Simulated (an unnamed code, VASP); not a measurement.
**Ge in VASP and in the unnamed code**

```xyz
4
Lattice="4.1308 0.0000 0.0000 -2.0654 3.5774 0.0000 0.0000 0.0000 6.1805" Properties=species:S:1:pos:R:3 pbc="T T T"
Ge    2.0654    1.1925    0.3888
Ge    0.0000    2.3849    3.4790
Ge    2.0654    1.1925    2.7015
Ge    0.0000    2.3849    5.7917
```

Alike in both runs: task single point; functional r2SCAN; k mesh 10 × 10 × 6; occupations fermi-dirac, width 0.15 eV; no spin polarisation.

```csv
,VASP,unnamed code
version,VASP 6.6.1,unnamed code
potentials or method,"VASP PAW PBE potentials, release 64 (Ge_d), cutoff 550 eV","plane waves, PAW"
valence electrons in the cell,56,56
```

The unnamed code gave:

| Property | Result |
| --- | --- |
| pressure (GPa) | 1.5 |
| traceless stress, the component that is largest in VASP (GPa) | 13.91 |

Q: Which values does VASP return?

A: Pressure (GPa): 1.6; traceless stress, the component that is largest in VASP (GPa): 13.91.

VASP's potentials were made for PBE, not for r2SCAN.
